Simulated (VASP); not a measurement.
# TiO (P-6m2) in VASP: a series of runs

The runs below take TiO through single point, with PBEsol.

All numbers are computed with VASP 6.6.1; they aren't measurements. Logs are shortened: lines on timing, memory, paths and dates and some standing lists are left out, and cuts for length are marked.

**1. The cell of the first run**

It takes space group P-6m2 (No. 187, hexagonal). The conventional cell has a = 3.031 Å, b = 3.031 Å, c = 3.238 Å, α = 90.00°, β = 90.00°, γ = 120.00°. Ti (site symmetry -6m2) has 6 O at 2.38 Å and 6 Ti at 3.03 Å within 3.1 Å. Within 3.1 Å of O (site symmetry -6m2) lie 6 Ti at 2.38 Å and 6 O at 3.03 Å.

**2. Single point, PBEsol**

The input, INCAR:

```
PREC     = Accurate       # precision mode
ENCUT    = 520            # plane-wave cutoff, eV
EDIFF    = 1E-6           # SCF threshold, eV
ISMEAR   = 0              # smearing method
SIGMA    = 0.1            # smearing width, eV
LREAL    = F              # projectors in reciprocal space
LASPH    = T              # aspherical terms in the spheres
NELM     = 60             # most SCF steps
ALGO     = Normal         # electronic algorithm
ISIF     = 2              # what is computed and relaxed
LWAVE    = F              # write WAVECAR
LCHARG   = T              # write CHGCAR
GGA      = PS             # functional
LELF     = T              # ELF
LVHAR    = T            
NBANDS   = 16             # bands
```

The input, KPOINTS:

```
Automatic mesh
0
Gamma
  6 6 6
```

The input, POSCAR:

```
TiO
1.0
    3.0309987015      0.0000000000      0.0000000000
   -1.5154993507      2.6249218743      0.0000000000
    0.0000000000      0.0000000000      3.2377000000
Ti O
1 1
Direct
    0.6666666667      0.3333333333      0.0000000000
    0.0000000000      0.0000000000      0.5000000000
```

Potentials or basis: VASP PAW PBE potentials, release 64 (Ti_sv, O).

On the command line:

```sh
$ cat potpaw_PBE.64/Ti_sv/POTCAR potpaw_PBE.64/O/POTCAR > POTCAR
$ mpirun -np 1 vasp_std > vasp.out
```

OUTCAR:

```text
PREC = Accurate
   ENCUT = 520
   EDIFF = 1E-6
   ISMEAR = 0
   LREAL = F
   LASPH = T
   NELM = 60
   ISIF = 2
   GGA = PS

 ion  position               nearest neighbor table
   1  0.667  0.333  0.000-   2 2.38   2 2.38   2 2.38   2 2.38   2 2.38   2 2.38
   2  0.000  0.000  0.500-   1 2.38   1 2.38   1 2.38   1 2.38   1 2.38   1 2.38

  LATTYP: Found a hexagonal cell.
 ALAT       =     3.0309987015
 C/A-ratio  =     1.0681957727

  Lattice vectors:

 A1 = (   3.0309987015,   0.0000000000,   0.0000000000)
 A2 = (  -1.5154993507,   2.6249218743,   0.0000000000)
 A3 = (   0.0000000000,   0.0000000000,   3.2377000000)

Analysis of symmetry for initial positions (statically):
=====================================================================
 Subroutine PRICEL returns:
 Original cell was already a primitive cell.

 Routine SETGRP: Setting up the symmetry group for a
 hexagonal supercell.

 Subroutine GETGRP returns: Found 12 space group operations
 (whereof 12 operations were pure point group operations)
 out of a pool of 24 trial point group operations.

The static configuration has the point symmetry D_3h.

Analysis of symmetry for dynamics (positions and initial velocities):
=====================================================================
 Subroutine PRICEL returns:
 Original cell was already a primitive cell.

 Routine SETGRP: Setting up the symmetry group for a
 hexagonal supercell.

 Subroutine GETGRP returns: Found 12 space group operations
 (whereof 12 operations were pure point group operations)
 out of a pool of 24 trial point group operations.

The dynamic configuration has the point symmetry D_3h.

 Subroutine INISYM returns: Found 12 space group operations
 (whereof 12 operations are pure point group operations),
 and found     1 'primitive' translations

----------------------------------------------------------------------------------------

                                     Primitive cell

  volume of cell :      25.7596

  direct lattice vectors                    reciprocal lattice vectors
     3.030998702  0.000000000  0.000000000     0.329924259  0.190481860  0.000000000
    -1.515499351  2.624921874  0.000000000     0.000000000  0.380963719  0.000000000
     0.000000000  0.000000000  3.237700000     0.000000000  0.000000000  0.308861229

  length of vectors
     3.030998702  3.030998701  3.237700000     0.380963719  0.380963719  0.308861229

  position of ions in fractional coordinates (direct lattice)
     0.666666667  0.333333333  0.000000000
     0.000000000  0.000000000  0.500000000

  ion indices of the primitive-cell ions
   primitive index   ion index
                 1           1
                 2           2

----------------------------------------------------------------------------------------

 KPOINTS: Automatic mesh

Automatic generation of k-mesh.
 Grid dimensions read from file:
 generate k-points for:    6    6    6

 Generating k-lattice:

  Cartesian coordinates                     Fractional coordinates (reciprocal lattice)
     0.054987376  0.031746977  0.000000000     0.166666667  0.000000000  0.000000000
     0.000000000  0.063493953  0.000000000     0.000000000  0.166666667  0.000000000
     0.000000000  0.000000000  0.051476871     0.000000000  0.000000000  0.166666667

  Length of vectors
     0.063493953  0.063493953  0.051476871

  Shift w.r.t. Gamma in fractional coordinates (k-lattice)
     0.000000000  0.000000000  0.000000000

 Subroutine IBZKPT returns following result:
 ===========================================

 Found     28 irreducible k-points:

 Following reciprocal coordinates:
            Coordinates               Weight
  0.000000  0.000000  0.000000      1.000000
  0.166667 -0.000000  0.000000      6.000000
  0.333333  0.000000  0.000000      6.000000
  0.500000 -0.000000  0.000000      3.000000
  0.166667  0.166667  0.000000      6.000000
  0.333333  0.166667  0.000000     12.000000
[... 16 lines left out ...]
  0.166667 -0.000000  0.500000      6.000000
  0.333333  0.000000  0.500000      6.000000
 [... further k-points ...]
   k-points           NKPTS =     28   k-points in BZ     NKDIM =     28   number of bands    NBANDS=     16
   number of dos      NEDOS =    301   number of ions     NIONS =      2
   total plane-waves  NPLWV =  13824
   dimension x,y,z NGX =    24 NGY =   24 NGZ =   24
   dimension x,y,z NGXF=    48 NGYF=   48 NGZF=   48
   ions per type =               1   1
   NGX,Y,Z   is equivalent  to a cutoff of  13.16, 13.16, 12.32 a.u.
   NGXF,Y,Z  is equivalent  to a cutoff of  26.33, 26.33, 24.65 a.u.
 SYSTEM =  unknown system
   PREC   = accura    normal or accurate (medium, high low for compatibility)
   ISTART =      0    job   : 0-new  1-cont  2-samecut
   ICHARG =      2    charge: 1-file 2-atom 10-const
   ISPIN  =      1    spin polarized calculation?
   LNONCOLLINEAR =      F non collinear calculations
   LSORBIT =      F    spin-orbit coupling
   LASPH  =      T    aspherical Exc in radial PAW
   ENCUT  =  520.0 eV  38.22 Ry    6.18 a.u.   5.64  5.64  6.02*2*pi/ulx,y,z
   NELM   =     60;   NELMIN=  2; NELMDL= -5     # of ELM steps
   EDIFF  = 0.1E-05   stopping-criterion for ELM
   LREAL  =      F    real-space projection
   EDIFFG = 0.1E-04   stopping-criterion for IOM
   NSW    =      0    number of steps for IOM
   IBRION =     -1    ionic relax: 0-MD 1-quasi-New 2-CG
   NFREE  =      0    steps in history (QN), initial steepest desc. (CG)
   ISIF   =      2    stress and relaxation
   ISYM   =      2    0-nonsym 1-usesym 2-fastsym
   POTIM  = 0.5000    time-step for ionic-motion
   TEBEG  =    0.0;   TEEND  =   0.0 temperature during run
   PSTRESS=    0.0 pullay stress
   NELECT =      18.0000    total number of electrons
   NUPDOWN=      -1.0000    fix difference up-down
   EMIN   =  10.00;   EMAX   =-10.00  energy-range for DOS
   EFERMI =   0.00;   METHOD = LEGACY
   ISMEAR =     0;   SIGMA  =   0.10  broadening in eV -4-tet -1-fermi 0-gaus
   EFERMI_NEDOS =   21; number of points for ismear=-14 and -15
   IALGO  =     38    algorithm
   IMIX   =      4    mixing-type and parameters
     AMIX     =   0.40;   BMIX     =  1.00
     AMIX_MAG =   1.60;   BMIX_MAG =  1.00
  volume/ion in A,a.u.               =      12.88        86.92
  Fermi-wavevector in a.u.,A,eV,Ry     =   1.452734  2.745269 28.714224  2.110436
  Thomas-Fermi vector in A             =   2.570082
   LORBIT       =      0    0 simple, 1 ext, 2 COOP (PROOUT), +10 PAW based schemes
   GGA     = PS    functional components
   LHFCALC =     F    Hartree Fock is set to
   AEXX    =    0.0000 exact exchange contribution
   IVDW    =     0    specifies the selected vdW correction
   LEPSILON=     F    determine dielectric tensor
   LRPA    =     F    only Hartree local field effects (RPA)
 non-spin polarized calculation
 Gauss-broadening in eV      SIGMA  =   0.10
  energy-cutoff  :      520.00
  volume of cell :       25.76
 maximum number of plane-waves:       721
 NGX is ok and might be reduce to    24
   NGX = 11   NGY = 11   NGZ = 13

 number of electron      18.0000004 magnetization

 Free energy of the ion-electron system (eV)
  ---------------------------------------------------
  ext. energy  EPLUGINS =         0.00000000
  ---------------------------------------------------
  free energy    TOTEN  =       -17.55492408 eV

  energy without entropy =      -17.55359241  energy(sigma->0) =      -17.55425825

 E-fermi :   7.4862     XC(G=0): -11.5492

 val. band max:        7.4038996203   @ k =   0.3333   0.3333   0.0000
 cond. band min:       7.4999426055   @ k =   0.0000   0.0000   0.5000
 fundamental gap:      0.0960429852
 Fermi energy:         7.4861989368

 k-point     1 :       0.0000    0.0000    0.0000
  band No.  band energies     occupation
      1     -50.3509      2.00000
      2     -26.7510      2.00000
      3     -26.4177      2.00000
      4     -26.4177      2.00000
      5     -12.1327      2.00000
      6       2.9829      2.00000
[... 8 lines left out ...]
     15      19.7256      0.00000
     16      21.4297      0.00000

 k-point     2 :       0.1667   -0.0000    0.0000
  band No.  band energies     occupation
      1     -50.3385      2.00000
      2     -26.7385      2.00000
      3     -26.5096      2.00000
      4     -26.4381      2.00000
      5     -11.9494      2.00000
      6       2.5983      2.00000
[... 8 lines left out ...]
     15      19.6223      0.00000
     16      21.2363      0.00000

 k-point     3 :       0.3333    0.0000    0.0000
  band No.  band energies     occupation
      1     -50.3136      2.00000
      2     -26.7137      2.00000
      3     -26.6898      2.00000
      4     -26.4788      2.00000
      5     -11.5684      2.00000
      6       1.2145      2.00000
[... 8 lines left out ...]
     15      17.7473      0.00000
     16      20.4957      0.00000

 k-point     4 :       0.5000   -0.0000    0.0000
  band No.  band energies     occupation
      1     -50.3011      2.00000
      2     -26.7781      2.00000
      3     -26.7012      2.00000
      4     -26.4990      2.00000
      5     -11.3690      2.00000
      6       0.6542      2.00000
[... 8 lines left out ...]
     15      15.8934      0.00000
     16      20.5413      0.00000
[... 324 lines left out ...]
 k-point    22 :       0.0000    0.0000    0.5000
  band No.  band energies     occupation
      1     -50.3388      2.00000
      2     -26.9133      2.00000
      3     -26.4069      2.00000
      4     -26.4069      2.00000
      5     -11.6231      2.00000
      6       0.0810      2.00000
[... 8 lines left out ...]
     15      13.0263      0.00000
     16      24.7649      0.00000

 k-point    23 :       0.1667   -0.0000    0.5000
  band No.  band energies     occupation
      1     -50.3267      2.00000
      2     -26.8923      2.00000
      3     -26.4930      2.00000
      4     -26.4267      2.00000
      5     -11.5572      2.00000
      6       0.4518      2.00000
[... 8 lines left out ...]
     15      14.0344      0.00000
     16      22.1076      0.00000

 k-point    24 :       0.3333    0.0000    0.5000
  band No.  band energies     occupation
      1     -50.3024      2.00000
      2     -26.8499      2.00000
      3     -26.6625      2.00000
      4     -26.4660      2.00000
      5     -11.4154      2.00000
      6       1.1147      2.00000
[... 8 lines left out ...]
     15      16.3055      0.00000
     16      19.4590      0.00000

 [... further k-points ...]
[... 5 lines left out ...]
  --------------------------------------------------------------------------------------
  -------------------------------------------------------------------------------------
  Total       -5.4171594     -5.4171594     -8.5921119     -0.0000000     -0.0000000      0.0000000
  in kB     -336.9329311   -336.9329311   -534.4065455     -0.0000000     -0.0000000      0.0000000
  external PRESSURE =    -402.7574692 kB  Pullay stress =       0.0000000 kB

 VOLUME and BASIS-vectors are now :
 -----------------------------------------------------------------------------
  energy-cutoff  :      520.00
  volume of cell :       25.76
      direct lattice vectors                 reciprocal lattice vectors
     3.030998702  0.000000000  0.000000000     0.329924259  0.190481860  0.000000000
    -1.515499351  2.624921874  0.000000000     0.000000000  0.380963719  0.000000000
     0.000000000  0.000000000  3.237700000     0.000000000  0.000000000  0.308861229

 POSITION                                       TOTAL-FORCE (eV/Angst)
 -----------------------------------------------------------------------------------
      1.51550      0.87497      0.00000        -0.000000      0.000000      0.000000
      0.00000      0.00000      1.61885         0.000000     -0.000000      0.000000
 -----------------------------------------------------------------------------------
    total drift:                               -0.000000      0.000000      0.000000

  FREE ENERGIE OF THE ION-ELECTRON SYSTEM (eV)
  ---------------------------------------------------
  free  energy   TOTEN  =       -17.5549240844 eV

  energy  without entropy=      -17.5535924070  energy(sigma->0) =      -17.55425825
```

Wall time 4.7 s (1 thread of Intel Xeon 6975P-C (Granite Rapids), shared host); peak memory 0.13 GiB.

What came out:

```
Free energy : -17.5549 eV
Pressure    : -40.3 GPa
```

Stress tensor (GPa, compression positive):
```
-33.69   0.00   0.00
  0.00 -33.69   0.00
  0.00   0.00 -53.44
```

Levels at points of the mesh, in eV from the Fermi level:
| k point | band 5 | band 6 | band 7 | band 8 | band 9 | band 10 | band 11 | band 12 | band 13 | band 14 |
| --- | --- | --- | --- | --- | --- | --- | --- | --- | --- | --- |
| (0.00, 0.00, 0.00) | -19.62 | -4.50 | -3.87 | -3.87 | -2.42 | 0.49 | 0.95 | 0.95 | 1.39 | 1.39 |
| (0.50, 0.00, 0.00) | -18.86 | -6.83 | -5.07 | -3.89 | -1.68 | 1.04 | 1.42 | 1.77 | 2.12 | 4.29 |
| (0.00, 0.00, 0.50) | -19.11 | -7.41 | -3.64 | -3.64 | 0.01 | 0.04 | 0.04 | 1.48 | 1.48 | 5.13 |
| (0.50, 0.00, 0.50) | -18.83 | -6.11 | -6.06 | -4.60 | -0.85 | 0.89 | 1.82 | 2.09 | 2.32 | 5.96 |

Caveat: the k points lie up to 0.40 Å⁻¹ apart; the PAW data sets were made with another functional, which shifts forces and pressure a little; semilocal functionals often make such compounds metallic where correlation or magnetic order opens a gap, which also shifts bond lengths.

**3. Single point, PBEsol**

The input, INCAR:

```
SYSTEM = TiO
  ALGO = Normal
  EDIFF = 1E-7
  ENCUT = 520
  GGA = PS
  ISIF = 2
  ISMEAR = 0
  LASPH = .True.
  LCHARG = .False.
  LREAL = .False.
  LWAVE = .False.
  NBANDS = 16
  NELM = 80
  PREC = Accurate
  SIGMA = 0.01
```

The input, KPOINTS:

```
k-points
0
Gamma
  9 9 7
  0 0 0
```

POSCAR is that of step 2.

Potentials or basis: VASP PAW PBE potentials, release 64 (Ti_sv, O).

On the command line:

```sh
$ cat potpaw_PBE.64/Ti_sv/POTCAR potpaw_PBE.64/O/POTCAR > POTCAR
$ mpirun -np 1 vasp_std > vasp.out
```

It took 7.6 s on 1 thread of Intel Xeon 6975P-C (Granite Rapids), shared host; peak memory 0.14 GiB.

Results (log left out):

```
Free energy            : -17.5519 eV
Pressure               : -40.3 GPa
Band gap on the k mesh : 0.13 eV, direct
```

Stress tensor (GPa, compression positive):
```
-33.61   0.00   0.00
  0.00 -33.61   0.00
  0.00   0.00 -53.58
```

Levels at points of the mesh, in eV from the valence-band top:
| k point | band 6 | band 7 | band 8 | band 9 | band 10 | band 11 | band 12 | band 13 |
| --- | --- | --- | --- | --- | --- | --- | --- | --- |
| (0.00, 0.00, 0.00) | -4.43 | -3.80 | -3.80 | -2.34 | 0.56 | 1.03 | 1.03 | 1.46 |

Caveat: the PAW data sets were made with another functional, which shifts forces and pressure a little.

**4. Single point, PBEsol**

The input, INCAR:

```
SYSTEM = TiO
PREC     = Accurate       ! precision mode
ENCUT    = 520            ! plane-wave cutoff, eV
EDIFF    = 1E-6           ! SCF threshold, eV
ISMEAR   = 0              ! smearing method
SIGMA    = 0.05           ! smearing width, eV
LREAL    = .FALSE.        ! projectors in reciprocal space
LASPH    = .TRUE.         ! aspherical terms in the spheres
NELM     = 60             ! most SCF steps
ALGO     = Normal         ! electronic algorithm
ISIF     = 2              ! what is computed and relaxed
LWAVE    = .FALSE.        ! write WAVECAR
LCHARG   = .FALSE.        ! write CHGCAR
GGA      = PS             ! functional
NBANDS   = 16             ! bands
```

The input, KPOINTS:

```
regular mesh
0
G
  9 9 7
  0 0 0
```

POSCAR is that of step 3.

Potentials or basis: VASP PAW PBE potentials, release 64 (Ti_sv, O).

On the command line:

```sh
$ cat potpaw_PBE.64/Ti_sv/POTCAR potpaw_PBE.64/O/POTCAR > POTCAR
$ mpirun -np 1 vasp_std > vasp.out
```

OUTCAR:

```text
SYSTEM = TiO
   PREC = Accurate
   ENCUT = 520
   EDIFF = 1E-6
   ISMEAR = 0
   LREAL = .FALSE.
   LASPH = .TRUE.
   NELM = 60
   ISIF = 2
   GGA = PS

 ion  position               nearest neighbor table
   1  0.667  0.333  0.000-   2 2.38   2 2.38   2 2.38   2 2.38   2 2.38   2 2.38
   2  0.000  0.000  0.500-   1 2.38   1 2.38   1 2.38   1 2.38   1 2.38   1 2.38

  LATTYP: Found a hexagonal cell.
 ALAT       =     3.0309987015
 C/A-ratio  =     1.0681957727

  Lattice vectors:

 A1 = (   3.0309987015,   0.0000000000,   0.0000000000)
 A2 = (  -1.5154993507,   2.6249218743,   0.0000000000)
[... 627 lines left out ...]
      5     -11.2795      2.00000
      6       1.6684      2.00000
[... 8 lines left out ...]
     15      16.6841      0.00000
     16      16.6991      0.00000

 [... further k-points ...]
[... 5 lines left out ...]
  --------------------------------------------------------------------------------------
  -------------------------------------------------------------------------------------
  Total       -5.4031178     -5.4031178     -8.6166073     -0.0000000      0.0000000      0.0000000
  in kB     -336.0595829   -336.0595829   -535.9300975     -0.0000000      0.0000000      0.0000000
  external PRESSURE =    -402.6830878 kB  Pullay stress =       0.0000000 kB

 VOLUME and BASIS-vectors are now :
 -----------------------------------------------------------------------------
  energy-cutoff  :      520.00
  volume of cell :       25.76
      direct lattice vectors                 reciprocal lattice vectors
     3.030998702  0.000000000  0.000000000     0.329924259  0.190481860  0.000000000
    -1.515499351  2.624921874  0.000000000     0.000000000  0.380963719  0.000000000
     0.000000000  0.000000000  3.237700000     0.000000000  0.000000000  0.308861229

 POSITION                                       TOTAL-FORCE (eV/Angst)
 -----------------------------------------------------------------------------------
      1.51550      0.87497      0.00000        -0.000000      0.000000      0.000000
      0.00000      0.00000      1.61885         0.000000     -0.000000      0.000000
 -----------------------------------------------------------------------------------
    total drift:                               -0.000000      0.000000      0.000000

  FREE ENERGIE OF THE ION-ELECTRON SYSTEM (eV)
  ---------------------------------------------------
  free  energy   TOTEN  =       -17.5519201593 eV

  energy  without entropy=      -17.5518304690  energy(sigma->0) =      -17.55187531
```

Run time: 7.1 s. Hardware: 1 thread of Intel Xeon 6975P-C (Granite Rapids), shared host; peak memory 0.15 GiB.

What came out:

| Property | Result |
| --- | --- |
| Free energy | -17.5519 eV |
| Pressure | -40.3 GPa |
| Band gap on the k mesh | 0.13 eV, direct |

Caveat: the PAW data sets were made with another functional, which shifts forces and pressure a little.

**5. The runs side by side**

```tsv
k mesh	smearing	gap on the mesh (eV)	pressure (GPa)
6 × 6 × 6	gaussian 0.1 eV	-	-40.3
9 × 9 × 7	gaussian 0.01 eV	0.13	-40.3
9 × 9 × 7	gaussian 0.05 eV	0.13	-40.3
```

Alike in all rows: task single point; level PBEsol; potentials or basis VASP PAW PBE potentials, release 64 (Ti_sv, O); no spin polarisation; cell as given; cutoff (eV) 520.

Caveats: some runs use coarse meshes; the PAW data sets were made with another functional, which shifts forces and pressure a little; semilocal functionals often make such compounds metallic where correlation or magnetic order opens a gap, which also shifts bond lengths (some runs).

Absolute energies hang on the potentials; compare differences alone.
